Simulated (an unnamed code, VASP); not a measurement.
# Cu in VASP and in the unnamed code

```xyz
1
Lattice="11.5703 0.0000 0.0000 0.0000 2.2382 0.0000 -4.5956 0.0000 21.7434" Properties=species:S:1:pos:R:3 pbc="T T T"
Cu    3.4873    1.1191   10.8717
```

Alike in both runs: task single point; functional PBEsol; k mesh 2 × 6 × 1; occupations gaussian, width 0.1 eV; no spin polarisation.

|  | VASP | unnamed code |
| --- | --- | --- |
| version | VASP 6.6.1 | unnamed code |
| potentials or method | VASP PAW PBE potentials, release 64 (Cu_sv_GW) | scalar-relativistic, plane waves, PAW |
| plane-wave cutoff (eV) | 820 | 420 |
| valence electrons in the cell | 19 | 19 |

|  | VASP | unnamed code | unnamed code less VASP |
| --- | --- | --- | --- |
| pressure (GPa) | 0.0 | 0.0 | +0.03 |

VASP's potentials were made for PBE, not for PBEsol. With one functional, cell and mesh, what is left measures potentials, basis and numerics.

The k mesh is coarse, so the values compare programs but aren't converged.

Cost of the runs:

- unnamed code: 12 s of wall time on 1 thread (processor not recorded), started by `dft run input.yaml --threads 1 --pin off --max-ram 1331MiB --backend cpu --events-out ev --progress --plain --runs-dir out`.

Each run was timed once on a host shared with other jobs, which can slow it. A run may also have computed things that aren't shown. The unnamed code was a development build.
